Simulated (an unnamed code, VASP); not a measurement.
**One calculation of LaH, two programs**

```xyz
2
Lattice="0.0000 2.6312 2.6312 2.6312 0.0000 2.6312 2.6312 2.6312 0.0000" Properties=species:S:1:pos:R:3 pbc="T T T"
La    0.0000    0.0000    0.0000
H     2.6312    2.6312    2.6312
```

Alike in both runs: functional PBE; k mesh 16 × 16 × 16; occupations gaussian, width 0.1 eV; no spin polarisation.

The unnamed code relaxed the structure, and its values are those at the end. VASP's run is a single point on that final structure, the one shown.

|  | VASP | unnamed code |
| --- | --- | --- |
| version | VASP 6.6.1 | unnamed code |
| potentials or method | VASP PAW PBE potentials, release 64 (La, H) | scalar-relativistic, plane waves, PAW |
| plane-wave cutoff (eV) | 520 | 420 |
| valence electrons in the cell | 12 | 12 |

The unnamed code gave:

- gap on the k mesh at the Fermi level (eV): none
- pressure (GPa): 0.0

Task: Which values does VASP return?

Result: gap on the k mesh at the Fermi level (eV): none; pressure (GPa): -0.1.

A gap of «none» marks a metal or a gap that the smearing closes.

Spin-orbit coupling is off throughout.

How long it took:

|  | unnamed code | VASP |
| --- | --- | --- |
| wall time | 6.3 s | not given |
| run on | 3 threads | 1 core |
| processor | Arm Neoverse V1 | virtual AMD Turin |
| launch command | `dft run input.yaml --threads 3 --pin off --max-ram 7680MiB --backend cpu --events-out ev --progress --plain --runs-dir out` | `mpirun -np 1 vasp_std > vasp.out` |

Each run was timed once on a host shared with other jobs, which can slow it. The unnamed code's time covers its whole relaxation, of 4 steps. The unnamed code was a development build. These times show the scale of the cost.
